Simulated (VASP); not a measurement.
# TiO2 (P4_2/mnm) in VASP: G0W0 quasiparticle levels with PBE

Aim: the G0W0 quasiparticle levels of TiO2 with PBE.

All numbers are computed with VASP 6.6.1; they aren't measurements. Logs are shortened: lines on timing, memory, paths and dates and some standing lists are left out, and cuts for length are marked.

## (1) The cell of the first run

Symmetry: P4_2/mnm, No. 136, tetragonal system. Conventional cell: a = 4.594 Å, b = 4.594 Å, c = 2.959 Å, α = 90.00°, β = 90.00°, γ = 90.00°. Ti (site symmetry mmm) has 6 O at 1.95 to 1.98 Å within 2.6 Å. Within 2.6 Å of O (site symmetry m2m) lie 3 Ti at 1.95 to 1.98 Å and 1 O at 2.54 Å.

## (2) G0W0 quasiparticle levels, PBE

Contents of POSCAR:

```
TiO2
1.0
    4.5940000000      0.0000000000      0.0000000000
    0.0000000000      4.5940000000      0.0000000000
    0.0000000000      0.0000000000      2.9590000000
Ti O
2 4
Direct
    0.0000000000      0.0000000000      0.0000000000
    0.5000000000      0.5000000000      0.5000000000
    0.3048000000      0.3048000000      0.0000000000
    0.6952000000      0.6952000000      0.0000000000
    0.8048000000      0.1952000000      0.5000000000
    0.1952000000      0.8048000000      0.5000000000
```

Contents of INCAR.step1:

```
SYSTEM = TiO2
PREC = Accurate ; ENCUT = 500
EDIFF = 1E-8 ; ISMEAR = 0
SIGMA = 0.01 ; LREAL = .FALSE.
LASPH = .TRUE. ; NELM = 80
ALGO = Normal ; LWAVE = .TRUE.
LCHARG = .FALSE. ; GGA = PE
```

Contents of INCAR.step2:

```
SYSTEM = TiO2
PREC = Accurate ; ENCUT = 500
EDIFF = 1E-8 ; ISMEAR = 0
SIGMA = 0.01 ; LREAL = .FALSE.
LASPH = .TRUE. ; NELM = 1
ALGO = Exact ; LWAVE = .TRUE.
LCHARG = .FALSE. ; GGA = PE
NBANDS = 314 ; LOPTICS = .TRUE.
ISTART = 1
```

Contents of INCAR.step3:

```
SYSTEM = TiO2
PREC = Accurate ; ENCUT = 500
EDIFF = 1E-8 ; ISMEAR = 0
SIGMA = 0.01 ; LREAL = .FALSE.
LASPH = .TRUE. ; ALGO = EVGW0
LWAVE = .FALSE. ; LCHARG = .FALSE.
GGA = PE ; NELMGW = 1
NBANDS = 314 ; ENCUTGW = 113.3
NOMEGA = 96 ; PRECFOCK = Fast
ISTART = 1 ; NBANDSGW = 32
OMEGAMAX = 20
```

Contents of KPOINTS:

```
Automatic mesh
0
G
  4 4 6
  0 0 0
```

Potentials or basis: VASP PAW PBE potentials, release 64 (Ti_sv_GW, O_GW).

Launch:

```bash
$ cat potpaw_PBE.64/Ti_sv_GW/POTCAR potpaw_PBE.64/O_GW/POTCAR > POTCAR
$ cp INCAR.step1 INCAR
$ mpirun -np 1 vasp_std > vasp.out
$ cp INCAR.step2 INCAR
$ mpirun -np 1 vasp_std > vasp.out
$ cp INCAR.step3 INCAR
$ mpirun -np 1 vasp_std > vasp.out
```

OUTCAR:

```text
SYSTEM = TiO2
   PREC = Accurate
   ENCUT = 500
   EDIFF = 1E-8
   ISMEAR = 0
   LREAL = .FALSE.
   LASPH = .TRUE.
   GGA = PE
   NELMGW = 1
   ENCUTGW = 113.3
   PRECFOCK = Fast
   ISTART = 1

 ion  position               nearest neighbor table
   1  0.000  0.000  0.000-   5 1.95   6 1.95   5 1.95   6 1.95   3 1.98   4 1.98
   2  0.500  0.500  0.500-   3 1.95   4 1.95   3 1.95   4 1.95   5 1.98   6 1.98
   3  0.305  0.305  0.000-   2 1.95   2 1.95   1 1.98
   4  0.695  0.695  0.000-   2 1.95   2 1.95   1 1.98
   5  0.805  0.195  0.500-   1 1.95   1 1.95   2 1.98
   6  0.195  0.805  0.500-   1 1.95   1 1.95   2 1.98

  LATTYP: Found a simple tetragonal cell.
 ALAT       =     4.5940000000
 C/A-ratio  =     0.6441010013

  Lattice vectors:

 A1 = (   4.5940000000,   0.0000000000,   0.0000000000)
 A2 = (   0.0000000000,   4.5940000000,   0.0000000000)
 A3 = (   0.0000000000,   0.0000000000,   2.9590000000)

Analysis of symmetry for initial positions (statically):
=====================================================================
 Subroutine PRICEL returns:
 Original cell was already a primitive cell.

 Routine SETGRP: Setting up the symmetry group for a
 simple tetragonal supercell.

 Subroutine GETGRP returns: Found 16 space group operations
 (whereof  8 operations were pure point group operations)
 out of a pool of 16 trial point group operations.

The static configuration has the point symmetry D_2h.
 The point group associated with its full space group is D_4h.

Analysis of symmetry for dynamics (positions and initial velocities):
=====================================================================
 Subroutine PRICEL returns:
 Original cell was already a primitive cell.

 Routine SETGRP: Setting up the symmetry group for a
 simple tetragonal supercell.

 Subroutine GETGRP returns: Found 16 space group operations
 (whereof  8 operations were pure point group operations)
 out of a pool of 16 trial point group operations.

The dynamic configuration has the point symmetry D_2h.
 The point group associated with its full space group is D_4h.

 Subroutine INISYM returns: Found 16 space group operations
 (whereof  8 operations are pure point group operations),
 and found     1 'primitive' translations

----------------------------------------------------------------------------------------

                                     Primitive cell

  volume of cell :      62.4492

  direct lattice vectors                    reciprocal lattice vectors
     4.594000000  0.000000000  0.000000000     0.217675229  0.000000000  0.000000000
     0.000000000  4.594000000  0.000000000     0.000000000  0.217675229  0.000000000
     0.000000000  0.000000000  2.959000000     0.000000000  0.000000000  0.337952011

  length of vectors
     4.594000000  4.594000000  2.959000000     0.217675229  0.217675229  0.337952011

  position of ions in fractional coordinates (direct lattice)
     0.000000000  0.000000000  0.000000000
     0.500000000  0.500000000  0.500000000
     0.304800000  0.304800000  0.000000000
     0.695200000  0.695200000  0.000000000
     0.804800000  0.195200000  0.500000000
     0.195200000  0.804800000  0.500000000

  ion indices of the primitive-cell ions
   primitive index   ion index
                 1           1
                 2           2
                 3           3
                 4           4
                 5           5
                 6           6

----------------------------------------------------------------------------------------

 KPOINTS: Automatic mesh

Automatic generation of k-mesh.
 Grid dimensions read from file:
 generate k-points for:    4    4    6

 Generating k-lattice:

  Cartesian coordinates                     Fractional coordinates (reciprocal lattice)
     0.054418807  0.000000000  0.000000000     0.250000000  0.000000000  0.000000000
     0.000000000  0.054418807  0.000000000     0.000000000  0.250000000  0.000000000
     0.000000000  0.000000000  0.056325335     0.000000000  0.000000000  0.166666667

  Length of vectors
     0.054418807  0.054418807  0.056325335

  Shift w.r.t. Gamma in fractional coordinates (k-lattice)
     0.000000000  0.000000000  0.000000000

 Subroutine IBZKPT returns following result:
 ===========================================

 Found     24 irreducible k-points:

 Following reciprocal coordinates:
            Coordinates               Weight
  0.000000  0.000000  0.000000      1.000000
  0.250000  0.000000  0.000000      4.000000
  0.500000  0.000000  0.000000      2.000000
  0.250000  0.250000  0.000000      4.000000
  0.500000  0.250000  0.000000      4.000000
  0.500000  0.500000  0.000000      1.000000
[... 16 lines left out ...]
  0.500000  0.250000  0.500000      4.000000
  0.500000  0.500000  0.500000      1.000000
   k-points           NKPTS =     24   k-points in BZ     NKDIM =     96   number of bands    NBANDS=    314
   number of dos      NEDOS =    301   number of ions     NIONS =      6
   total plane-waves  NPLWV =  31104
   dimension x,y,z NGX =    36 NGY =   36 NGZ =   24
   dimension x,y,z NGXF=    72 NGYF=   72 NGZF=   48
   ions per type =               2   4
   NGX,Y,Z   is equivalent  to a cutoff of  13.03, 13.03, 13.48 a.u.
   NGXF,Y,Z  is equivalent  to a cutoff of  26.06, 26.06, 26.97 a.u.
 SYSTEM =  TiO2
   PREC   = accura    normal or accurate (medium, high low for compatibility)
   ISTART =      1    job   : 0-new  1-cont  2-samecut
   ICHARG =      0    charge: 1-file 2-atom 10-const
   ISPIN  =      1    spin polarized calculation?
   LNONCOLLINEAR =      F non collinear calculations
   LSORBIT =      F    spin-orbit coupling
   LASPH  =      T    aspherical Exc in radial PAW
   ENCUT  =  500.0 eV  36.75 Ry    6.06 a.u.   8.38  8.38  5.39*2*pi/ulx,y,z
   NELM   =     60;   NELMIN=  2; NELMDL=  0     # of ELM steps
   EDIFF  = 0.1E-07   stopping-criterion for ELM
   LREAL  =      F    real-space projection
   EDIFFG = 0.1E-06   stopping-criterion for IOM
   NSW    =      0    number of steps for IOM
   IBRION =     -1    ionic relax: 0-MD 1-quasi-New 2-CG
   NFREE  =      0    steps in history (QN), initial steepest desc. (CG)
   ISIF   =      0    stress and relaxation
   ISYM   =      3    0-nonsym 1-usesym 2-fastsym
   POTIM  = 0.5000    time-step for ionic-motion
   TEBEG  =    0.0;   TEEND  =   0.0 temperature during run
   PSTRESS=    0.0 pullay stress
   NELECT =      48.0000    total number of electrons
   NUPDOWN=      -1.0000    fix difference up-down
   EMIN   =  10.00;   EMAX   =-10.00  energy-range for DOS
   EFERMI =   0.00;   METHOD = LEGACY
   ISMEAR =     0;   SIGMA  =   0.01  broadening in eV -4-tet -1-fermi 0-gaus
   EFERMI_NEDOS =   21; number of points for ismear=-14 and -15
   IALGO  =     38    algorithm
   IMIX   =      4    mixing-type and parameters
     AMIX     =   0.40;   BMIX     =  1.00
     AMIX_MAG =   1.60;   BMIX_MAG =  1.00
  volume/ion in A,a.u.               =      10.41        70.24
  Fermi-wavevector in a.u.,A,eV,Ry     =   1.499614  2.833860 30.597370  2.248843
  Thomas-Fermi vector in A             =   2.611221
   LORBIT       =      0    0 simple, 1 ext, 2 COOP (PROOUT), +10 PAW based schemes
   GGA     = PE    functional components
   LHFCALC =     T    Hartree Fock is set to
   PRECFOCK=fast      Normal, Fast or Accurate (Low or Medium for compatibility)
   ENCUT4O =  -1.0   cutoff for four orbital integrals eV
   NKREDX  =     1    reduce k-point grid by
   NKREDY  =     1    reduce k-point grid by
   NKREDZ  =     1    reduce k-point grid by
   AEXX    =    1.0000 exact exchange contribution
   HFSCREEN=    0.0000 screening length (either q_TF or 0.3 A-1)
   HFSCREENC=   0.0000 screening length for correlation (either q_TF or 0.3 A-1)
   ENCUTFOCK=  -1.0 apply spherical cutoff to Coloumb kernel
   IVDW    =     0    specifies the selected vdW correction
   LEPSILON=     F    determine dielectric tensor
   LRPA    =     F    only Hartree local field effects (RPA)
   LRPAFORCE           =     F    calculate RPA forces
   ENCUTGW             = 113.3    cutoff for response function in eV
   ENCUTGWSOFT         =  90.6    soft cutoff for Coulomb kernel in GW response function in eV
   ENCUTLF             =  -1.0    cutoff for local field effects
   NELMGW              =     1    number of iterations in solving QP/BSE equation
   NELMHF              =     1    number of iterations in the inner HF iteration
   NKREDLFX            =     1    NKREDLFY  =   1   NKREDLFZ  =   1
 non-spin polarized calculation
 Gauss-broadening in eV      SIGMA  =   0.01
  energy-cutoff  :      500.00
  volume of cell :       62.45
 maximum number of plane-waves:      1612
 NGX is ok and might be reduce to    36
   NGX = 17   NGY = 17   NGZ = 11
 maximum number of plane-waves:       180
 NGX is ok and might be reduce to    18

 QP shifts <psi_nk| G(iteration)W_0 |psi_nk>: iteration 1
 for sc-GW calculations column KS-energies equals QP-energies in previous step
 and V_xc(KS)=  KS-energies - (<T + V_ion + V_H > + <T+V_H+V_ion>^1  + <V_x>^1)

 k-point   1 :       0.0000    0.0000    0.0000
  band No.  KS-energies  QP-energies   sigma(KS)   V_xc(KS)     V^pw_x(r,r')   Z            occupation Imag(sigma)

      1     -52.0477     -53.3625     -27.2138     -24.9387     -41.6805       0.5779       2.0000       0.9782
      2     -52.0304     -53.3398     -27.2030     -24.9569     -41.6869       0.5830       2.0000       0.9806
      3     -28.3656     -29.0634     -25.1061     -23.9630     -34.5720       0.6105       2.0000       0.5566
      4     -28.3656     -29.0634     -25.1061     -23.9630     -34.5720       0.6105       2.0000       0.5566
      5     -28.2003     -28.9305     -25.3302     -24.1542     -34.6101       0.6209       2.0000       0.4873
      6     -28.2003     -28.9305     -25.3302     -24.1542     -34.6101       0.6209       2.0000       0.4873
[... 24 lines left out ...]
     31       9.4065      10.5663     -19.9913     -21.8697     -12.3250       0.6174       0.0000      -0.2052
     32      11.4520      12.7857     -20.9925     -22.9990     -14.3621       0.6647       0.0000      -0.1931

 k-point   2 :       0.2500    0.0000    0.0000
  band No.  KS-energies  QP-energies   sigma(KS)   V_xc(KS)     V^pw_x(r,r')   Z            occupation Imag(sigma)

      1     -52.0452     -53.3591     -27.2122     -24.9414     -41.6815       0.5786       2.0000       0.9785
      2     -52.0331     -53.3428     -27.2046     -24.9545     -41.6862       0.5821       2.0000       0.9801
      3     -28.3459     -29.0484     -25.1367     -23.9883     -34.5752       0.6117       2.0000       0.5467
      4     -28.3459     -29.0484     -25.1367     -23.9883     -34.5752       0.6117       2.0000       0.5467
      5     -28.2224     -28.9449     -25.2955     -24.1239     -34.6028       0.6167       2.0000       0.5005
      6     -28.2224     -28.9449     -25.2955     -24.1239     -34.6028       0.6167       2.0000       0.5005
[... 24 lines left out ...]
     31       9.7054      11.1177     -20.2282     -22.2599     -13.9020       0.6951       0.0000      -0.1102
     32      11.2640      12.6417     -20.7132     -22.7564     -14.3345       0.6743       0.0000      -0.1631
[... 754 lines left out ...]
     31      10.0480      11.4891     -20.3825     -22.4801     -13.7967       0.6870       0.0000      -0.1198
     32      10.0480      11.4891     -20.3825     -22.4801     -13.7967       0.6870       0.0000      -0.1198

 k-point  24 :       0.5000    0.5000    0.5000
  band No.  KS-energies  QP-energies   sigma(KS)   V_xc(KS)     V^pw_x(r,r')   Z            occupation Imag(sigma)

      1     -51.9986     -53.3439     -27.2310     -24.9833     -41.7014       0.5985       2.0000       0.9897
      2     -51.9986     -53.3439     -27.2310     -24.9833     -41.7014       0.5985       2.0000       0.9897
      3     -28.5927     -29.3735     -25.0946     -23.8308     -34.5579       0.6178       2.0000       0.6652
      4     -28.5927     -29.3735     -25.0946     -23.8308     -34.5579       0.6178       2.0000       0.6652
      5     -28.2237     -28.9350     -25.2662     -24.1146     -34.6010       0.6176       2.0000       0.5107
      6     -28.2237     -28.9350     -25.2662     -24.1146     -34.6010       0.6176       2.0000       0.5107
[... 24 lines left out ...]
     31      10.7471      12.0954     -20.4797     -22.4855     -13.8941       0.6722       0.0000      -0.1601
     32      10.7471      12.0954     -20.4797     -22.4855     -13.8941       0.6722       0.0000      -0.1601
```

It took 2.2 h on 1 thread of Intel Xeon Platinum 8259CL at 2.50GHz (Skylake/Cascade Lake), shared host; peak memory 1.5 GiB.

Results:

* Quasiparticle gap: 3.20 eV
* Least direct quasiparticle gap: 3.25 eV
* Band gap of the starting levels on the mesh: 1.88 eV
* Least direct gap of the starting levels on the mesh: 1.88 eV

Caveat: bands, screening cutoff and mesh are small and nothing is extrapolated, so the quasiparticle values aren't converged.
